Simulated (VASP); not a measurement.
A run of VASP 6.6.1:

The input INCAR:

```
ALGO     = Normal         # electronic algorithm
EDIFF    = 1E-7           # SCF threshold, eV
ENCUT    = 520            # plane-wave cutoff, eV
GGA      = PE             # functional
ISIF     = 2              # what is computed and relaxed
ISMEAR   = 0              # smearing method
LASPH    = True           # aspherical terms in the spheres
LCHARG   = False          # write CHGCAR
LREAL    = False          # projectors in reciprocal space
LWAVE    = False          # write WAVECAR
NBANDS   = 34             # bands
NELM     = 60             # most SCF steps
PREC     = Accurate       # precision mode
SIGMA    = 0.2            # smearing width, eV
```

The input KPOINTS:

```
k-points
0
Gamma
  6 4 6
```

Contents of POSCAR:

```
Al3BSb2
1.0
    4.2802032717      0.0000000000      0.0000000000
    0.0000000000      0.0000000000     -6.5708910591
   -2.1401016359      9.2251740613      0.0000000000
Al B Sb
6 2 4
Direct
    0.9255791007      0.7500000000      0.8511582013
    0.9255791007      0.2500000000      0.8511582013
    0.0744208993      0.7500000000      0.1488417987
    0.0744208993      0.2500000000      0.1488417987
    0.5000000000      0.5000000000      0.0000000000
    0.5000000000      1.0000000000      0.0000000000
    0.0000000000      0.5000000000      0.0000000000
    0.0000000000      1.0000000000      0.0000000000
    0.3338491706      0.7500000000      0.6676983413
    0.3338491706      0.2500000000      0.6676983413
    0.6661508294      0.7500000000      0.3323016587
    0.6661508294      0.2500000000      0.3323016587
```

Potentials or basis: VASP PAW PBE potentials, release 64 (Al, B, Sb).

Launch:

```bash
$ cat potpaw_PBE.64/Al/POTCAR potpaw_PBE.64/B/POTCAR potpaw_PBE.64/Sb/POTCAR > POTCAR
$ mpirun -np 1 vasp_std > vasp.out
```

Hardware: 1 thread of Intel(R) Xeon(R) 6975P-C (Granite Rapids), on a shared host.

Q: How long does it take, and how much memory?

A: It took 3 min on 1 thread of Intel(R) Xeon(R) 6975P-C (Granite Rapids), with other jobs on the host, peak memory 0.51 GiB. Counts: scf iterations 15, k points 39.
